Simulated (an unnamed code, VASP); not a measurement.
## Two plane-wave programs on TlCl

```
Tl Cl
1.0
     3.83400    0.00000    0.00000
     0.00000    3.83400    0.00000
     0.00000    0.00000    3.83400
Tl Cl
1 1
Cartesian
  0.0000 0.0000 0.0000
  1.9170 1.9170 1.9170
```

Alike in both runs: task relaxation of cell and atoms; functional LDA; k mesh 10 × 10 × 10; occupations fermi-dirac, width 0.05 eV; no spin polarisation.

|  | VASP | unnamed code |
| --- | --- | --- |
| version | VASP 6.6.1 | unnamed code |
| potentials or method | VASP PAW LDA potentials, release 64 (Tl_d, Cl) | PAW with the unnamed code's default frozen-core files, scalar-relativistic |
| plane-wave cutoff (eV) | 500 | 420 |
| valence electrons in the cell | 20 | 20 |

The unnamed code gave:

| Quantity | Value |
| --- | --- |
| relaxed volume (Å³/atom) | 25.20 |
| relaxed length of the cell vector where the two differ most in proportion (Å) | 3.694 |

Problem. Estimate VASP's values.

Solution. Relaxed volume (Å³/atom): 25.21; relaxed length of the cell vector where the two differ most in proportion (Å): 3.694.

LDA's correlation is that of Perdew and Zunger in VASP and of Perdew and Wang (1992) in the unnamed code.

Spin-orbit coupling is off throughout.

Wall times: LDA relaxation in the unnamed code, 9 s on one thread of Arm Neoverse V2. Each time covers all that its run computed. The hosts were shared, and the unnamed code was a development build.
